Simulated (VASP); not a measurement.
# Mo (Im-3m) in VASP: single point with PBE

Aim: the single point of Mo with PBE.

All numbers are computed with VASP 6.6.1; they aren't measurements. Logs are shortened: lines on timing, memory, paths and dates and some standing lists are left out, and cuts for length are marked.

### 1 The cell of the first run

It takes space group Im-3m (No. 229, cubic). Conventional cell: a = 3.160 Å, b = 3.160 Å, c = 3.160 Å, α = 90.00°, β = 90.00°, γ = 90.00°. Mo (site symmetry m-3m) has 14 Mo at 2.74 to 3.16 Å within 3.6 Å.

### 2 Single point, PBE

Contents of INCAR:

```
SYSTEM = Mo
PREC = Accurate
ENCUT = 500
EDIFF = 1E-6
ISMEAR = 0
SIGMA = 0.1
LREAL = .False.
LASPH = .True.
NELM = 120
ALGO = Normal
ISIF = 2
LWAVE = .False.
LCHARG = .False.
GGA = PE
NBANDS = 13
GGA_COMPAT = .False.
```

Contents of KPOINTS:

```
regular mesh
0
Gamma
  18 18 18
  0 0 0
```

Contents of POSCAR:

```
Mo
1.0
   -1.5802206640      1.5802206640      1.5802206640
    1.5802206640     -1.5802206640      1.5802206640
    1.5802206640      1.5802206640     -1.5802206640
Mo
1
Direct
    0.0000000000      0.0000000000      0.0000000000
```

Potentials or basis: VASP PAW PBE potentials, release 64 (Mo_sv).

Command:

```
> cat potpaw_PBE.64/Mo_sv/POTCAR > POTCAR
> mpirun -np 1 vasp_std > vasp.out
```

OUTCAR:

```text
SYSTEM = Mo
   PREC = Accurate
   ENCUT = 500
   EDIFF = 1E-6
   ISMEAR = 0
   LREAL = .False.
   LASPH = .True.
   NELM = 120
   ISIF = 2
   GGA = PE

 ion  position               nearest neighbor table
   1  0.000  0.000  0.000-

  LATTYP: Found a body centered cubic cell.
 ALAT       =     3.1604413280

  Lattice vectors:

 A1 = (  -1.5802206640,   1.5802206640,   1.5802206640)
 A2 = (   1.5802206640,  -1.5802206640,   1.5802206640)
 A3 = (   1.5802206640,   1.5802206640,  -1.5802206640)

Analysis of symmetry for initial positions (statically):
=====================================================================
 Subroutine PRICEL returns:
 Original cell was already a primitive cell.

 Routine SETGRP: Setting up the symmetry group for a
 body centered cubic supercell.

 Subroutine GETGRP returns: Found 48 space group operations
 (whereof 48 operations were pure point group operations)
 out of a pool of 48 trial point group operations.

The static configuration has the point symmetry O_h .

Analysis of symmetry for dynamics (positions and initial velocities):
=====================================================================
 Subroutine PRICEL returns:
 Original cell was already a primitive cell.

 Routine SETGRP: Setting up the symmetry group for a
 body centered cubic supercell.

 Subroutine GETGRP returns: Found 48 space group operations
 (whereof 48 operations were pure point group operations)
 out of a pool of 48 trial point group operations.

The dynamic configuration has the point symmetry O_h .

 Subroutine INISYM returns: Found 48 space group operations
 (whereof 48 operations are pure point group operations),
 and found     1 'primitive' translations

----------------------------------------------------------------------------------------

                                     Primitive cell

  volume of cell :      15.7839

  direct lattice vectors                    reciprocal lattice vectors
    -1.580220664  1.580220664  1.580220664     0.000000000  0.316411506  0.316411506
     1.580220664 -1.580220664  1.580220664     0.316411506  0.000000000  0.316411506
     1.580220664  1.580220664 -1.580220664     0.316411506  0.316411506  0.000000000

  length of vectors
     2.737022477  2.737022477  2.737022477     0.447473443  0.447473443  0.447473443

  position of ions in fractional coordinates (direct lattice)
     0.000000000  0.000000000  0.000000000

  ion indices of the primitive-cell ions
[... 81 lines left out ...]
   ISYM   =      2    0-nonsym 1-usesym 2-fastsym
   POTIM  = 0.5000    time-step for ionic-motion
   TEBEG  =    0.0;   TEEND  =   0.0 temperature during run
   PSTRESS=    0.0 pullay stress
   NELECT =      14.0000    total number of electrons
   NUPDOWN=      -1.0000    fix difference up-down
   EMIN   =  10.00;   EMAX   =-10.00  energy-range for DOS
   EFERMI =   0.00;   METHOD = LEGACY
   ISMEAR =     0;   SIGMA  =   0.10  broadening in eV -4-tet -1-fermi 0-gaus
   EFERMI_NEDOS =   21; number of points for ismear=-14 and -15
   IALGO  =     38    algorithm
   IMIX   =      4    mixing-type and parameters
     AMIX     =   0.40;   BMIX     =  1.00
     AMIX_MAG =   1.60;   BMIX_MAG =  1.00
  volume/ion in A,a.u.               =      15.78       106.51
  Fermi-wavevector in a.u.,A,eV,Ry     =   1.572943  2.972432 33.662869  2.474151
  Thomas-Fermi vector in A             =   2.674302
   LORBIT       =      0    0 simple, 1 ext, 2 COOP (PROOUT), +10 PAW based schemes
   GGA     = PE    functional components
   LHFCALC =     F    Hartree Fock is set to
   AEXX    =    0.0000 exact exchange contribution
   IVDW    =     0    specifies the selected vdW correction
   LEPSILON=     F    determine dielectric tensor
   LRPA    =     F    only Hartree local field effects (RPA)
 non-spin polarized calculation
 Gauss-broadening in eV      SIGMA  =   0.10
  energy-cutoff  :      500.00
  volume of cell :       15.78
 maximum number of plane-waves:       418
   NGX =  9   NGY =  9   NGZ =  9

 number of electron      14.0000004 magnetization

 Free energy of the ion-electron system (eV)
  ---------------------------------------------------
  ext. energy  EPLUGINS =         0.00000000
  ---------------------------------------------------
  free energy    TOTEN  =       -10.93494471 eV

  energy without entropy =      -10.93229259  energy(sigma->0) =      -10.93361865

 E-fermi :  12.4557     XC(G=0): -13.3359

 val. band max:       12.4360813045   @ k =   0.3889   0.1111   0.0000
 cond. band min:      12.4594014301   @ k =  -0.3889   0.4444   0.2778
 fundamental gap:      0.0233201256
 Fermi energy:        12.4556515315

 k-point     1 :       0.0000    0.0000    0.0000
  band No.  band energies     occupation
      1     -48.8417      2.00000
      2     -22.1300      2.00000
      3     -22.1300      2.00000
      4     -22.1300      2.00000
      5       5.2345      2.00000
      6      11.0926      2.00000
      7      11.0926      2.00000
      8      11.0926      2.00000
      9      14.0826      0.00000
     10      14.0826      0.00000
     11      27.2554      0.00000
     12      27.2554      0.00000
     13      27.2554      0.00000
[... 354 lines left out ...]
  band No.  band energies     occupation
      1     -48.5872      2.00000
      2     -23.4034      2.00000
      3     -22.6011      2.00000
      4     -22.1997      2.00000
      5       7.5801      2.00000
      6       9.2370      2.00000
      7      12.4361      1.21804
      8      13.9827      0.00000
      9      15.1013      0.00000
     10      17.7573      0.00000
     11      24.0219      0.00000
     12      25.1826      0.00000
     13      29.3157      0.00000

 [... further k-points ...]

------------------------ aborting loop because EDIFF is reached ----------------------------------------

  FORCE on cell =-STRESS in cart. coord.  units (eV):
  Direction    XX          YY          ZZ          XY          YZ          ZX
  --------------------------------------------------------------------------------------
  -------------------------------------------------------------------------------------
  Total        0.0525545      0.0525545      0.0525545      0.0000000      0.0000000      0.0000000
  in kB        5.3346642      5.3346642      5.3346642      0.0000000      0.0000000      0.0000000
  external PRESSURE =       5.3346642 kB  Pullay stress =       0.0000000 kB

 VOLUME and BASIS-vectors are now :
 -----------------------------------------------------------------------------
  energy-cutoff  :      500.00
  volume of cell :       15.78
      direct lattice vectors                 reciprocal lattice vectors
    -1.580220664  1.580220664  1.580220664     0.000000000  0.316411506  0.316411506
     1.580220664 -1.580220664  1.580220664     0.316411506  0.000000000  0.316411506
     1.580220664  1.580220664 -1.580220664     0.316411506  0.316411506  0.000000000

 POSITION                                       TOTAL-FORCE (eV/Angst)
 -----------------------------------------------------------------------------------
      0.00000      0.00000      0.00000        -0.000000     -0.000000     -0.000000
 -----------------------------------------------------------------------------------
    total drift:                                0.000000     -0.000000     -0.000000

  FREE ENERGIE OF THE ION-ELECTRON SYSTEM (eV)
  ---------------------------------------------------
  free  energy   TOTEN  =       -10.9349447108 eV

  energy  without entropy=      -10.9322925910  energy(sigma->0) =      -10.93361865
```

OSZICAR:

```text
N       E                     dE             d eps       ncg     rms          rms(c)
DAV:   1     0.889005357940E+02    0.88901E+02   -0.78016E+03  5115   0.107E+03
DAV:   2    -0.104958887169E+02   -0.99396E+02   -0.95720E+02  5895   0.305E+02
DAV:   3    -0.115973726689E+02   -0.11015E+01   -0.10987E+01  5615   0.321E+01
DAV:   4    -0.115998637698E+02   -0.24911E-02   -0.24911E-02  5725   0.186E+00
DAV:   5    -0.115998797314E+02   -0.15962E-04   -0.15963E-04  5745   0.132E-01    0.144E+01
DAV:   6    -0.110170960546E+02    0.58278E+00   -0.73007E-01  5210   0.105E+01    0.385E+00
DAV:   7    -0.109386296519E+02    0.78466E-01   -0.14127E-01  5645   0.439E+00    0.955E-01
DAV:   8    -0.109348653276E+02    0.37643E-02   -0.40065E-03  5240   0.802E-01    0.193E-01
DAV:   9    -0.109349354190E+02   -0.70091E-04   -0.97110E-05  5920   0.121E-01    0.811E-02
DAV:  10    -0.109349442914E+02   -0.88723E-05   -0.12515E-05  5240   0.412E-02    0.705E-03
DAV:  11    -0.109349447108E+02   -0.41948E-06   -0.12482E-07  3050   0.383E-03
   1 F= -.10934945E+02 E0= -.10933619E+02  d E =-.265212E-02
```

stdout:

```text
POSCAR found type information on POSCAR Mo
 POSCAR found :  1 types and       1 ions
 scaLAPACK will be used
 LDA part: xc-table for (Slater+PW92), standard interpolation
 POSCAR, INCAR and KPOINTS ok, starting setup
 FFT: planning ... GRIDC
 FFT: planning ... GRID_SOFT
 FFT: planning ... GRID
 WAVECAR not read
 entering main loop
```

Run time: 20 s. Hardware: 1 thread of Intel Xeon 8481C, shared host; peak memory 0.15 GiB.

What came out:

```
Free energy            : -10.9349 eV
Pressure               : 0.5 GPa
Band gap on the k mesh : zero (bands 7 and 8 overlap by 5.27 eV)
```

The gap in the log of VASP goes by the Fermi energy; the results here count the filled bands.